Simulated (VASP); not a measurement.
PbS:

```
CELL_PARAMETERS angstrom
5.93000 0.00000 0.00000
0.00000 5.93000 0.00000
0.00000 0.00000 5.93000
ATOMIC_POSITIONS crystal
S 0.00000 0.00000 0.00000
S 0.00000 0.50000 0.50000
S 0.50000 0.00000 0.50000
S 0.50000 0.50000 0.00000
Pb 0.50000 0.50000 0.50000
Pb 0.00000 0.00000 0.50000
Pb 0.00000 0.50000 0.00000
Pb 0.50000 0.00000 0.00000
```

```yaml
Program: VASP 6.6.1
Task: relaxation of volume and atoms at fixed shape
Functional: LDA
Potentials_or_basis: VASP PAW LDA potentials, release 64 (S, Pb_d)
Cutoff: 500 eV
k_mesh: 4 × 4 × 4
Occupations: fermi-dirac, width 0.02 eV
Spin: no spin polarisation
```

At the start: pressure -2.3 GPa; volume 26.07 Å³/atom.

Problem. How do energy, volume and symmetry change on relaxing?

Solution. Over 3 steps the energy falls by 7.8 meV/atom and the volume is 25.02 Å³/atom (-4.0 %); space group Fm-3m (No. 225, to 0.1 Å) before and after.

The path:
```csv
step,energy change (eV),largest force (eV/Å),pressure (GPa),volume (Å³)
1,0.0000,0.0000,-2.35,208.53
2,-0.0544,0.0000,0.86,197.21
3,-0.0623,0.0000,0.01,200.13
```

Final structure:
```
S Pb
1.0
     5.84928    0.00000    0.00000
     0.00000    5.84928    0.00000
     0.00000    0.00000    5.84928
S Pb
4 4
Direct
  0.00000 0.00000 0.00000
  0.00000 0.50000 0.50000
  0.50000 0.00000 0.50000
  0.50000 0.50000 0.00000
  0.50000 0.50000 0.50000
  0.00000 0.00000 0.50000
  0.00000 0.50000 0.00000
  0.50000 0.00000 0.00000
```

The LDA cell relaxation behind this (8 atoms in its input) took 5 min (wall time) on one MPI rank of virtual AMD Turin. Launch command: `mpirun -np 1 vasp_std > vasp.out`. The host was shared with other jobs.
